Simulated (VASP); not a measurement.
# Re (P6/mmm) in VASP: notebook, part 2 of 2

VASP 6.6.1.

## (4) Single point, LDA (14.56 Å³/atom)

This run uses another cell than the first one, of 14.56 Å³/atom.

Contents of INCAR:

```
  PREC = Accurate
  ENCUT = 520
  EDIFF = 1E-6
  ISMEAR = -1
  SIGMA = 0.1
  LREAL = False
  LASPH = True
  NELM = 60
  ALGO = Normal
  ISIF = 2
  LWAVE = False
  LCHARG = True
  GGA = CA
  LELF = True
  LVHAR = True
  NBANDS = 18
```

Contents of KPOINTS:

```
Automatic mesh
0
Gamma
  10 10 13
```

Contents of POSCAR:

```
Re
1.0
    4.3187063922      0.0000000000      0.0000000000
   -2.1593531961      3.7401094471      0.0000000000
    0.0000000000      0.0000000000      2.7038121703
Re
3
Direct
    0.0000000000      0.0000000000      0.0000000000
    0.3333333333      0.6666666667      0.5000000000
    0.6666666667      0.3333333333      0.5000000000
```

Potentials or basis: VASP PAW LDA potentials, release 64 (Re).

Started as:

```console
$ cat potpaw_LDA.64/Re/POTCAR > POTCAR
$ mpirun -np 1 vasp_std > vasp.out
```

OUTCAR:

```text
PREC = Accurate
   ENCUT = 520
   EDIFF = 1E-6
   ISMEAR = -1
   LREAL = False
   LASPH = True
   NELM = 60
   ISIF = 2
   GGA = CA

 ion  position               nearest neighbor table
   1  0.000  0.000  0.000-   2 2.84   3 2.84   2 2.84   3 2.84   2 2.84   2 2.84   3 2.84   3 2.84
                             3 2.84   3 2.84   2 2.84   2 2.84
   2  0.333  0.667  0.500-   3 2.49   3 2.49   3 2.49   1 2.84   1 2.84   1 2.84   1 2.84   1 2.84
                             1 2.84
   3  0.667  0.333  0.500-   2 2.49   2 2.49   2 2.49   1 2.84   1 2.84   1 2.84   1 2.84   1 2.84
                             1 2.84

  LATTYP: Found a hexagonal cell.
 ALAT       =     4.3187063922
 C/A-ratio  =     0.6260699211

  Lattice vectors:

 A1 = (   4.3187063922,   0.0000000000,   0.0000000000)
 A2 = (  -2.1593531961,   3.7401094471,   0.0000000000)
 A3 = (   0.0000000000,   0.0000000000,   2.7038121703)

Analysis of symmetry for initial positions (statically):
=====================================================================
 Subroutine PRICEL returns:
 Original cell was already a primitive cell.

 Routine SETGRP: Setting up the symmetry group for a
 hexagonal supercell.

 Subroutine GETGRP returns: Found 24 space group operations
 (whereof 24 operations were pure point group operations)
 out of a pool of 24 trial point group operations.

The static configuration has the point symmetry D_6h.

Analysis of symmetry for dynamics (positions and initial velocities):
=====================================================================
 Subroutine PRICEL returns:
 Original cell was already a primitive cell.

 Routine SETGRP: Setting up the symmetry group for a
 hexagonal supercell.

 Subroutine GETGRP returns: Found 24 space group operations
 (whereof 24 operations were pure point group operations)
 out of a pool of 24 trial point group operations.

The dynamic configuration has the point symmetry D_6h.

 Subroutine INISYM returns: Found 24 space group operations
 (whereof 24 operations are pure point group operations),
 and found     1 'primitive' translations

----------------------------------------------------------------------------------------

                                     Primitive cell

  volume of cell :      43.6731

  direct lattice vectors                    reciprocal lattice vectors
     4.318706392  0.000000000  0.000000000     0.231550819  0.133685927  0.000000000
    -2.159353196  3.740109447  0.000000000     0.000000000  0.267371855  0.000000000
     0.000000000  0.000000000  2.703812170     0.000000000  0.000000000  0.369848176

  length of vectors
     4.318706392  4.318706392  2.703812170     0.267371855  0.267371855  0.369848176

  position of ions in fractional coordinates (direct lattice)
     0.000000000  0.000000000  0.000000000
     0.333333333  0.666666667  0.500000000
     0.666666667  0.333333333  0.500000000

  ion indices of the primitive-cell ions
   primitive index   ion index
                 1           1
                 2           2
                 3           3

----------------------------------------------------------------------------------------

 KPOINTS: Automatic mesh

Automatic generation of k-mesh.
 Grid dimensions read from file:
 generate k-points for:   10   10   13

 Generating k-lattice:

  Cartesian coordinates                     Fractional coordinates (reciprocal lattice)
     0.023155082  0.013368593  0.000000000     0.100000000 -0.000000000  0.000000000
     0.000000000  0.026737185  0.000000000     0.000000000  0.100000000  0.000000000
     0.000000000  0.000000000  0.028449860     0.000000000  0.000000000  0.076923077

  Length of vectors
     0.026737185  0.026737185  0.028449860

  Shift w.r.t. Gamma in fractional coordinates (k-lattice)
     0.000000000  0.000000000  0.000000000

 Subroutine IBZKPT returns following result:
 ===========================================

 Found     98 irreducible k-points:

 Following reciprocal coordinates:
            Coordinates               Weight
  0.000000  0.000000  0.000000      1.000000
  0.100000  0.000000  0.000000      6.000000
  0.200000  0.000000  0.000000      6.000000
  0.300000 -0.000000  0.000000      6.000000
  0.400000 -0.000000  0.000000      6.000000
  0.500000 -0.000000  0.000000      3.000000
[... 16 lines left out ...]
  0.300000  0.100000  0.076923     24.000000
  0.400000  0.100000  0.076923     24.000000
 [... further k-points ...]
   k-points           NKPTS =     98   k-points in BZ     NKDIM =     98   number of bands    NBANDS=     18
   number of dos      NEDOS =    301   number of ions     NIONS =      3
   total plane-waves  NPLWV =  20480
   dimension x,y,z NGX =    32 NGY =   32 NGZ =   20
   dimension x,y,z NGXF=    64 NGYF=   64 NGZF=   40
   ions per type =               3
   NGX,Y,Z   is equivalent  to a cutoff of  12.32, 12.32, 12.30 a.u.
   NGXF,Y,Z  is equivalent  to a cutoff of  24.64, 24.64, 24.59 a.u.
 SYSTEM =  unknown system
   PREC   = accura    normal or accurate (medium, high low for compatibility)
   ISTART =      0    job   : 0-new  1-cont  2-samecut
   ICHARG =      2    charge: 1-file 2-atom 10-const
   ISPIN  =      1    spin polarized calculation?
   LNONCOLLINEAR =      F non collinear calculations
   LSORBIT =      F    spin-orbit coupling
   LASPH  =      T    aspherical Exc in radial PAW
   ENCUT  =  520.0 eV  38.22 Ry    6.18 a.u.   8.03  8.03  5.03*2*pi/ulx,y,z
   NELM   =     60;   NELMIN=  2; NELMDL= -5     # of ELM steps
   EDIFF  = 0.1E-05   stopping-criterion for ELM
   LREAL  =      F    real-space projection
   EDIFFG = 0.1E-04   stopping-criterion for IOM
   NSW    =      0    number of steps for IOM
   IBRION =     -1    ionic relax: 0-MD 1-quasi-New 2-CG
   NFREE  =      0    steps in history (QN), initial steepest desc. (CG)
   ISIF   =      2    stress and relaxation
   ISYM   =      2    0-nonsym 1-usesym 2-fastsym
   POTIM  = 0.5000    time-step for ionic-motion
   TEBEG  =    0.0;   TEEND  =   0.0 temperature during run
   PSTRESS=    0.0 pullay stress
   NELECT =      21.0000    total number of electrons
   NUPDOWN=      -1.0000    fix difference up-down
   EMIN   =  10.00;   EMAX   =-10.00  energy-range for DOS
   EFERMI =   0.00;   METHOD = LEGACY
   ISMEAR =    -1;   SIGMA  =   0.10  broadening in eV -4-tet -1-fermi 0-gaus
   EFERMI_NEDOS =   21; number of points for ismear=-14 and -15
   IALGO  =     38    algorithm
   IMIX   =      4    mixing-type and parameters
     AMIX     =   0.40;   BMIX     =  1.00
     AMIX_MAG =   1.60;   BMIX_MAG =  1.00
  volume/ion in A,a.u.               =      14.56        98.24
  Fermi-wavevector in a.u.,A,eV,Ry     =   1.282556  2.423680 22.380911  1.644951
  Thomas-Fermi vector in A             =   2.414861
   LORBIT       =      0    0 simple, 1 ext, 2 COOP (PROOUT), +10 PAW based schemes
   GGA     = CA    functional components
   LHFCALC =     F    Hartree Fock is set to
   AEXX    =    0.0000 exact exchange contribution
   IVDW    =     0    specifies the selected vdW correction
   LEPSILON=     F    determine dielectric tensor
   LRPA    =     F    only Hartree local field effects (RPA)
 non-spin polarized calculation
  energy-cutoff  :      520.00
  volume of cell :       43.67
 maximum number of plane-waves:      1191
   NGX = 17   NGY = 17   NGZ = 11

 number of electron      20.9999999 magnetization

 Free energy of the ion-electron system (eV)
  ---------------------------------------------------
  ext. energy  EPLUGINS =         0.00000000
  ---------------------------------------------------
  free energy    TOTEN  =       -40.79918707 eV

  energy without entropy =      -40.73226669  energy(sigma->0) =      -40.76572688

 E-fermi :   8.0508     XC(G=0): -13.8821

 val. band max:        8.0428241454   @ k =   0.0000   0.0000   0.0000
 cond. band min:       8.0994539192   @ k =   0.0000   0.0000   0.0769
 fundamental gap:      0.0566297738
 Fermi energy:         8.0508324978

 k-point     1 :       0.0000    0.0000    0.0000
  band No.  band energies     occupation
      1      -1.8657      2.00000
      2       1.9897      2.00000
      3       4.8080      2.00000
      4       5.1706      2.00000
      5       5.1706      2.00000
      6       5.1711      2.00000
[... 481 lines left out ...]
      5       4.3855      2.00000
      6       4.8065      2.00000
[... 10 lines left out ...]
     17      11.9840      0.00000
     18      12.9067      0.00000

 [... further k-points ...]

------------------------ aborting loop because EDIFF is reached ----------------------------------------

  FORCE on cell =-STRESS in cart. coord.  units (eV):
  Direction    XX          YY          ZZ          XY          YZ          ZX
  --------------------------------------------------------------------------------------
  -------------------------------------------------------------------------------------
  Total        0.2329509      0.2329509      0.4355799      0.0000000      0.0000000      0.0000000
  in kB        8.5459529      8.5459529     15.9795270      0.0000000      0.0000000      0.0000000
  external PRESSURE =      11.0238109 kB  Pullay stress =       0.0000000 kB

 VOLUME and BASIS-vectors are now :
 -----------------------------------------------------------------------------
  energy-cutoff  :      520.00
  volume of cell :       43.67
      direct lattice vectors                 reciprocal lattice vectors
     4.318706392  0.000000000  0.000000000     0.231550819  0.133685927  0.000000000
    -2.159353196  3.740109447  0.000000000     0.000000000  0.267371855  0.000000000
     0.000000000  0.000000000  2.703812170     0.000000000  0.000000000  0.369848176

 POSITION                                       TOTAL-FORCE (eV/Angst)
 -----------------------------------------------------------------------------------
      0.00000      0.00000      0.00000        -0.000000      0.000000      0.000000
     -0.00000      2.49341      1.35191         0.000000     -0.000000      0.000000
      2.15935      1.24670      1.35191        -0.000000      0.000000      0.000000
 -----------------------------------------------------------------------------------
    total drift:                               -0.000000      0.000000      0.000000

  FREE ENERGIE OF THE ION-ELECTRON SYSTEM (eV)
  ---------------------------------------------------
  free  energy   TOTEN  =       -40.7991870713 eV

  energy  without entropy=      -40.7322666906  energy(sigma->0) =      -40.76572688
```

stdout:

```text
POSCAR found type information on POSCAR Re
 POSCAR found :  1 types and       3 ions
 scaLAPACK will be used
 LDA part: xc-table for (Slater(with rela. corr.)+CA(PZ))
 , standard interpolation
 POSCAR, INCAR and KPOINTS ok, starting setup
 FFT: planning ... GRIDC
 FFT: planning ... GRID_SOFT
 FFT: planning ... GRID
 WAVECAR not read
 entering main loop
```

It took 56 s on 1 thread of Intel Xeon 8481C, shared host; peak memory 0.19 GiB.

What came out:

- Free energy: -40.7992 eV
- Pressure: 1.1 GPa
- Band gap on the k mesh: zero (an odd number of electrons rules out a gap without spin polarisation)

Levels at points of the mesh, in eV from the Fermi level:
| k point | band 7 | band 8 | band 9 | band 10 | band 11 | band 12 | band 13 | band 14 | band 15 | band 16 |
| --- | --- | --- | --- | --- | --- | --- | --- | --- | --- | --- |
| (0.00, 0.00, 0.00) | -2.88 | -2.00 | -0.87 | -0.87 | -0.01 | -0.01 | 0.05 | 0.05 | 4.48 | 4.48 |
| (0.50, 0.00, 0.00) | -2.57 | -1.86 | -1.57 | 0.30 | 0.33 | 1.17 | 2.12 | 3.13 | 3.16 | 3.22 |

Caveat: spin-orbit coupling is left out, which moves the levels of the heavy elements.

## (5) Overview

| cell | k mesh | gap on the mesh (eV) | pressure (GPa) |
| --- | --- | --- | --- |
| a = 4.376, b = 4.376, c = 2.739 Å, angles 90.0, 90.0, 120.0°, 3 atoms | 10 × 10 × 13 | none | -13.2 |
| a = 4.319, b = 4.319, c = 2.704 Å, angles 90.0, 90.0, 120.0°, 3 atoms | 11 × 11 × 15 | none | 1.0 |
| a = 4.319, b = 4.319, c = 2.704 Å, angles 90.0, 90.0, 120.0°, 3 atoms | 10 × 10 × 13 | none | 1.1 |

Alike in all rows: task single point; level LDA; potentials or basis VASP PAW LDA potentials, release 64 (Re); no spin polarisation; cutoff (eV) 520; smearing fermi-dirac 0.1 eV.

Caveats: spin-orbit coupling is left out, which moves the levels of the heavy elements; the cell stands under tension (at least some runs).

Absolute energies hang on the potentials; compare differences alone.

The gap in the log of VASP goes by the Fermi energy; the results here count the filled bands.